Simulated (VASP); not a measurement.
# SnS2 (P-3m1) in VASP: settings compared

Aim: see how the results for SnS2 move with the level of theory and the settings. Levels: HSE06, r2SCAN. Tasks: single point.

Everything below comes from runs of VASP 6.6.1. Logs are shortened: lines on timing, memory, paths and dates and some standing lists are left out, and cuts for length are marked.

### 1 The cell of the first run

It takes space group P-3m1 (No. 164, trigonal). The conventional cell has a = 3.661 Å, b = 3.661 Å, c = 5.962 Å, α = 90.00°, β = 90.00°, γ = 120.00°. Sn (site symmetry -3m) has 6 S at 2.57 Å within 3.4 Å. Within 3.4 Å of S (site symmetry 3m) lie 3 Sn at 2.57 Å.

### 2 Single point, HSE06

Input file POSCAR:

```
SnS2
1.0
    3.6607548065      0.0000000000      0.0000000000
   -1.8303774033      3.1703066595      0.0000000000
    0.0000000000      0.0000000000      5.9617808569
Sn S
1 2
Direct
    0.0000000000      0.0000000000      0.0000000000
    0.3333333333      0.6666666667      0.2455905360
    0.6666666667      0.3333333333      0.7544094640
```

Input file INCAR.step1:

```
PREC = Accurate ; ENCUT = 400
EDIFF = 1E-5 ; ISMEAR = 0
SIGMA = 0.01 ; LREAL = False
LASPH = True ; NELM = 120
ALGO = Normal ; ISIF = 2
LWAVE = True ; LCHARG = False
GGA = PE ; NBANDS = 20
GGA_COMPAT = False ; KPAR = 4
```

Input file INCAR.step2:

```
PREC = Accurate ; ENCUT = 400
EDIFF = 1E-6 ; ISMEAR = 0
SIGMA = 0.01 ; LREAL = False
LASPH = True ; NELM = 120
ALGO = Normal ; ISIF = 2
LWAVE = False ; LCHARG = False
GGA = PE ; LHFCALC = True
HFSCREEN = 0.2079 ; PRECFOCK = Normal
ISTART = 1 ; NBANDS = 20
GGA_COMPAT = False ; KPAR = 4
```

Input file KPOINTS:

```
Automatic mesh
0
Gamma
  6 6 4
```

Potentials or basis: VASP PAW PBE potentials, release 64 (Sn_d, S).

Started as:

```
$ cat potpaw_PBE.64/Sn_d/POTCAR potpaw_PBE.64/S/POTCAR > POTCAR
$ cp INCAR.step1 INCAR
$ mpirun -np 4 vasp_std > vasp.out
$ cp INCAR.step2 INCAR
$ mpirun -np 4 vasp_std > vasp.out
```

OUTCAR:

```text
PREC = Accurate
   ENCUT = 400
   EDIFF = 1E-6
   ISMEAR = 0
   LREAL = False
   LASPH = True
   NELM = 120
   ISIF = 2
   GGA = PE
   LHFCALC = True
   HFSCREEN = 0.2079
   PRECFOCK = Normal
   ISTART = 1

 ion  position               nearest neighbor table
   1  0.000  0.000  0.000-   2 2.57   3 2.57   3 2.57   2 2.57   3 2.57   2 2.57
   2  0.333  0.667  0.246-   1 2.57   1 2.57   1 2.57
   3  0.667  0.333  0.754-   1 2.57   1 2.57   1 2.57

  LATTYP: Found a hexagonal cell.
 ALAT       =     3.6607548065
 C/A-ratio  =     1.6285660122

  Lattice vectors:

 A1 = (   3.6607548065,   0.0000000000,   0.0000000000)
 A2 = (  -1.8303774033,   3.1703066595,   0.0000000000)
 A3 = (   0.0000000000,   0.0000000000,   5.9617808569)

Analysis of symmetry for initial positions (statically):
=====================================================================
 Subroutine PRICEL returns:
 Original cell was already a primitive cell.

 Routine SETGRP: Setting up the symmetry group for a
 hexagonal supercell.

 Subroutine GETGRP returns: Found 12 space group operations
 (whereof 12 operations were pure point group operations)
 out of a pool of 24 trial point group operations.

The static configuration has the point symmetry D_3d.

Analysis of symmetry for dynamics (positions and initial velocities):
=====================================================================
 Subroutine PRICEL returns:
 Original cell was already a primitive cell.

 Routine SETGRP: Setting up the symmetry group for a
 hexagonal supercell.

 Subroutine GETGRP returns: Found 12 space group operations
 (whereof 12 operations were pure point group operations)
 out of a pool of 24 trial point group operations.

The dynamic configuration has the point symmetry D_3d.

 Subroutine INISYM returns: Found 12 space group operations
 (whereof 12 operations are pure point group operations),
 and found     1 'primitive' translations

----------------------------------------------------------------------------------------

                                     Primitive cell

  volume of cell :      69.1907

  direct lattice vectors                    reciprocal lattice vectors
     3.660754806  0.000000000  0.000000000     0.273167708  0.157713450  0.000000000
    -1.830377403  3.170306660  0.000000000     0.000000000  0.315426899  0.000000000
     0.000000000  0.000000000  5.961780857     0.000000000  0.000000000  0.167735115

  length of vectors
     3.660754806  3.660754807  5.961780857     0.315426899  0.315426899  0.167735115

  position of ions in fractional coordinates (direct lattice)
     0.000000000  0.000000000  0.000000000
     0.333333333  0.666666667  0.245590536
     0.666666667  0.333333333  0.754409464

  ion indices of the primitive-cell ions
   primitive index   ion index
                 1           1
                 2           2
                 3           3

----------------------------------------------------------------------------------------

 KPOINTS: Automatic mesh

Automatic generation of k-mesh.
 Grid dimensions read from file:
 generate k-points for:    6    6    4

 Generating k-lattice:

  Cartesian coordinates                     Fractional coordinates (reciprocal lattice)
     0.045527951  0.026285575  0.000000000     0.166666667  0.000000000  0.000000000
     0.000000000  0.052571150  0.000000000     0.000000000  0.166666667  0.000000000
     0.000000000  0.000000000  0.041933779     0.000000000  0.000000000  0.250000000

  Length of vectors
     0.052571150  0.052571150  0.041933779

  Shift w.r.t. Gamma in fractional coordinates (k-lattice)
     0.000000000  0.000000000  0.000000000

 Subroutine IBZKPT returns following result:
 ===========================================

 Found     24 irreducible k-points:

 Following reciprocal coordinates:
            Coordinates               Weight
  0.000000  0.000000  0.000000      1.000000
  0.166667 -0.000000  0.000000      6.000000
  0.333333  0.000000  0.000000      6.000000
  0.500000  0.000000  0.000000      3.000000
  0.166667  0.166667  0.000000      6.000000
  0.333333  0.166667  0.000000     12.000000
[... 16 lines left out ...]
  0.333333  0.166667  0.500000     12.000000
  0.333333  0.333333  0.500000      2.000000
   k-points           NKPTS =     24   k-points in BZ     NKDIM =    144   number of bands    NBANDS=     20
   number of dos      NEDOS =    301   number of ions     NIONS =      3
   total plane-waves  NPLWV =  23040
   dimension x,y,z NGX =    24 NGY =   24 NGZ =   40
   dimension x,y,z NGXF=    48 NGYF=   48 NGZF=   80
   ions per type =               1   2
   NGX,Y,Z   is equivalent  to a cutoff of  10.90, 10.90, 11.15 a.u.
   NGXF,Y,Z  is equivalent  to a cutoff of  21.80, 21.80, 22.31 a.u.
 SYSTEM =  unknown system
   PREC   = accura    normal or accurate (medium, high low for compatibility)
   ISTART =      1    job   : 0-new  1-cont  2-samecut
   ICHARG =      0    charge: 1-file 2-atom 10-const
   ISPIN  =      1    spin polarized calculation?
   LNONCOLLINEAR =      F non collinear calculations
   LSORBIT =      F    spin-orbit coupling
   LASPH  =      T    aspherical Exc in radial PAW
   ENCUT  =  400.0 eV  29.40 Ry    5.42 a.u.   5.97  5.97  9.72*2*pi/ulx,y,z
   NELM   =    120;   NELMIN=  2; NELMDL=  0     # of ELM steps
   EDIFF  = 0.1E-05   stopping-criterion for ELM
   LREAL  =      F    real-space projection
   EDIFFG = 0.1E-04   stopping-criterion for IOM
   NSW    =      0    number of steps for IOM
   IBRION =     -1    ionic relax: 0-MD 1-quasi-New 2-CG
   NFREE  =      0    steps in history (QN), initial steepest desc. (CG)
   ISIF   =      2    stress and relaxation
   ISYM   =      3    0-nonsym 1-usesym 2-fastsym
   POTIM  = 0.5000    time-step for ionic-motion
   TEBEG  =    0.0;   TEEND  =   0.0 temperature during run
   PSTRESS=    0.0 pullay stress
   NELECT =      26.0000    total number of electrons
   NUPDOWN=      -1.0000    fix difference up-down
   EMIN   =  10.00;   EMAX   =-10.00  energy-range for DOS
   EFERMI =   0.00;   METHOD = LEGACY
   ISMEAR =     0;   SIGMA  =   0.01  broadening in eV -4-tet -1-fermi 0-gaus
   EFERMI_NEDOS =   21; number of points for ismear=-14 and -15
   IALGO  =     38    algorithm
   IMIX   =      1    mixing-type and parameters
     AMIX     =   0.40;   BMIX     =  1.00
     AMIX_MAG =   1.60;   BMIX_MAG =  1.00
  volume/ion in A,a.u.               =      23.06       155.64
  Fermi-wavevector in a.u.,A,eV,Ry     =   1.181363  2.232452 18.988538  1.395618
  Thomas-Fermi vector in A             =   2.317638
   LORBIT       =      0    0 simple, 1 ext, 2 COOP (PROOUT), +10 PAW based schemes
   GGA     = PE    functional components
   LHFCALC =     T    Hartree Fock is set to
   PRECFOCK=normal    Normal, Fast or Accurate (Low or Medium for compatibility)
   ENCUT4O =  -1.0   cutoff for four orbital integrals eV
   NKREDX  =     1    reduce k-point grid by
   NKREDY  =     1    reduce k-point grid by
   NKREDZ  =     1    reduce k-point grid by
   AEXX    =    0.2500 exact exchange contribution
   HFSCREEN=    0.2079 screening length (either q_TF or 0.3 A-1)
   HFSCREENC=   0.2079 screening length for correlation (either q_TF or 0.3 A-1)
   ENCUTFOCK=  -1.0 apply spherical cutoff to Coloumb kernel
   IVDW    =     0    specifies the selected vdW correction
   LEPSILON=     F    determine dielectric tensor
   LRPA    =     F    only Hartree local field effects (RPA)
 non-spin polarized calculation
 Gauss-broadening in eV      SIGMA  =   0.01
  energy-cutoff  :      400.00
  volume of cell :       69.19
 maximum number of plane-waves:      1272
  NGX = 18; NGY = 18; NGZ = 30

 number of electron      26.0000001 magnetization

 Free energy of the ion-electron system (eV)
  ---------------------------------------------------
  ext. energy  EPLUGINS =         0.00000000
  ---------------------------------------------------
  free energy    TOTEN  =       -16.19005627 eV

  energy without entropy =      -16.19005627  energy(sigma->0) =      -16.19005627

 E-fermi :   3.8967     XC(G=0):  -7.8964

 val. band max:        3.7671278632   @ k =   0.0000   0.0000   0.0000
 cond. band min:       6.1632418908   @ k =   0.5000   0.0000   0.2500
 fundamental gap:      2.3961140276
 Fermi energy:         3.8967024992

 k-point     1 :       0.0000    0.0000    0.0000
  band No.  band energies     occupation
      1     -19.0278      2.00000
      2     -19.0278      2.00000
      3     -18.9665      2.00000
      4     -18.9406      2.00000
      5     -18.9406      2.00000
      6     -11.2526      2.00000
[... 12 lines left out ...]
     19      14.5258      0.00000
     20      14.5258      0.00000

 k-point     2 :       0.1667   -0.0000    0.0000
  band No.  band energies     occupation
      1     -19.0483      2.00000
      2     -19.0161      2.00000
      3     -18.9570      2.00000
      4     -18.9461      2.00000
      5     -18.9362      2.00000
      6     -10.9217      2.00000
[... 12 lines left out ...]
     19      14.0200      0.00000
     20      14.8512      0.00000

 k-point     3 :       0.3333    0.0000    0.0000
  band No.  band energies     occupation
      1     -19.0930      2.00000
      2     -19.0028      2.00000
      3     -18.9679      2.00000
      4     -18.9231      2.00000
      5     -18.9167      2.00000
      6     -10.0236      2.00000
[... 12 lines left out ...]
     19      14.3804      0.00000
     20      15.3371      0.00000

 k-point     4 :       0.5000    0.0000    0.0000
  band No.  band energies     occupation
      1     -19.1159      2.00000
      2     -19.0006      2.00000
      3     -18.9751      2.00000
      4     -18.9091      2.00000
      5     -18.9022      2.00000
      6      -9.2185      2.00000
[... 429 lines left out ...]
 k-point    23 :       0.3333    0.1667    0.5000
  band No.  band energies     occupation
      1     -19.0941      2.00000
      2     -19.0188      2.00000
      3     -18.9615      2.00000
      4     -18.9233      2.00000
      5     -18.9066      2.00000
      6      -9.2086      2.00000
[... 12 lines left out ...]
     19      14.2769      0.00000
     20      15.2535      0.00000

 k-point    24 :       0.3333    0.3333    0.5000
  band No.  band energies     occupation
      1     -19.0596      2.00000
      2     -19.0596      2.00000
      3     -18.9353      2.00000
      4     -18.9353      2.00000
      5     -18.9153      2.00000
      6      -8.6038      2.00000
[... 12 lines left out ...]
     19      14.5623      0.00000
     20      14.6375      0.00000

------------------------ aborting loop because EDIFF is reached ----------------------------------------

  FORCE on cell =-STRESS in cart. coord.  units (eV):
  Direction    XX          YY          ZZ          XY          YZ          ZX
  --------------------------------------------------------------------------------------
  -------------------------------------------------------------------------------------
  Total       -0.1257163     -0.1257163     -0.0976494      0.0000000      0.0000000      0.0000000
  in kB       -2.9110812     -2.9110812     -2.2611652      0.0000000      0.0000000      0.0000000
  external PRESSURE =      -2.6944425 kB  Pullay stress =       0.0000000 kB

 VOLUME and BASIS-vectors are now :
 -----------------------------------------------------------------------------
  energy-cutoff  :      400.00
  volume of cell :       69.19
      direct lattice vectors                 reciprocal lattice vectors
     3.660754806  0.000000000  0.000000000     0.273167708  0.157713450  0.000000000
    -1.830377403  3.170306660  0.000000000     0.000000000  0.315426899  0.000000000
     0.000000000  0.000000000  5.961780857     0.000000000  0.000000000  0.167735115

 POSITION                                       TOTAL-FORCE (eV/Angst)
 -----------------------------------------------------------------------------------
      0.00000      0.00000      0.00000        -0.000000      0.000000      0.000000
     -0.00000      2.11354      1.46416        -0.000000      0.000000     -0.272444
      1.83038      1.05677      4.49762         0.000000      0.000000      0.272444
 -----------------------------------------------------------------------------------
    total drift:                               -0.000000      0.000000     -0.000001

  FREE ENERGIE OF THE ION-ELECTRON SYSTEM (eV)
  ---------------------------------------------------
  free  energy   TOTEN  =       -16.1900562742 eV

  energy  without entropy=      -16.1900562742  energy(sigma->0) =      -16.19005627
```

It took 18 min on 4 MPI ranks of Intel Xeon Platinum 8259CL at 2.50GHz (Skylake/Cascade Lake), shared host; peak memory 0.27 GiB.

Results:

```
Free energy            : -16.1901 eV
Pressure               : -0.3 GPa
Largest force          : 0.272 eV/Å
Band gap on the k mesh : 2.40 eV (least direct gap 2.76 eV)
```

Forces in eV/Å, atoms in the order of the input:
```
Sn   0.000  0.000  0.000
S    0.000  0.000 -0.272
S    0.000  0.000  0.272
```

Levels at points of the mesh, in eV from the valence-band top:
| k point | band 11 | band 12 | band 13 | band 14 | band 15 | band 16 |
| --- | --- | --- | --- | --- | --- | --- |
| (0.00, 0.00, 0.00) | -0.26 | -0.26 | 0.00 | 2.96 | 4.67 | 6.59 |
| (0.50, 0.00, 0.00) | -2.65 | -0.92 | -0.21 | 2.59 | 5.59 | 7.08 |
| (0.00, 0.00, 0.50) | -0.68 | -0.14 | -0.14 | 4.08 | 4.74 | 6.34 |
| (0.50, 0.00, 0.50) | -1.91 | -0.68 | -0.53 | 2.42 | 5.80 | 6.77 |

Caveat: the PAW data sets were made with another functional, which shifts forces and pressure a little; spin-orbit coupling is left out, which moves the levels of the heavy elements; this functional lacks dispersion, which binds layers or chains, so the pressure and a relaxed spacing across them are unreliable. A k mesh can miss the band edges.

[end of part 1 of 2]
